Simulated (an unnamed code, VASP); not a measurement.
## One calculation of AlRu5, two programs

```
CELL_PARAMETERS angstrom
4.71164 0.00000 0.00000
-2.35582 4.08040 0.00000
0.00000 0.00000 4.33334
ATOMIC_POSITIONS crystal
Al 0.00000 0.00000 0.00000
Ru 0.33202 0.00000 0.50000
Ru 0.66667 0.33333 0.00000
Ru 0.33333 0.66667 0.00000
Ru 0.00000 0.33202 0.50000
Ru 0.66798 0.66798 0.50000
```

Alike in both runs: functional PBE; k mesh 4 × 4 × 4; occupations gaussian, width 0.2 eV; no spin polarisation.

The unnamed code relaxed the structure, and its values are those at the end. VASP's run is a single point on that final structure, the one shown.

```csv
,VASP,unnamed code
version,VASP 6.6.1,unnamed code
potentials or method,"VASP PAW PBE potentials, release 64 (Al, Ru_pv)","scalar-relativistic, plane waves, PAW"
plane-wave cutoff (eV),520,420
valence electrons in the cell,73,83
```

The unnamed code gave:

* gap on the k mesh at the Fermi level (eV): none
* pressure (GPa): 0.0
* rms of the force components (eV/Å): 0.003

Task: Which values does VASP return?

Result: gap on the k mesh at the Fermi level (eV): none; pressure (GPa): -0.1; rms of the force components (eV/Å): 0.004.

A gap of «none» marks a metal or a gap that the smearing closes. VASP's potentials hold 73 valence electrons a cell and the unnamed code's 83, so a difference there can come from the potentials and not from the codes.

The k mesh is coarse, so the values compare programs but aren't converged.

Time and hardware:

|  | unnamed code | VASP |
| --- | --- | --- |
| wall time | 9.7 s | not given |
| run on | 1 thread | 1 core |
| processor | Intel Xeon 6975P-C (Granite Rapids) | Intel Xeon 8259CL |
| launch command | `dft run input.yaml --threads 1 --pin off --max-ram 2560MiB --backend cpu --events-out ev --progress --plain --runs-dir out` | `mpirun -np 1 vasp_std > vasp.out` |

Each run was timed once on a shared host, so it is rough. The unnamed code's time covers its whole relaxation, of 5 steps. The unnamed code was a development build.
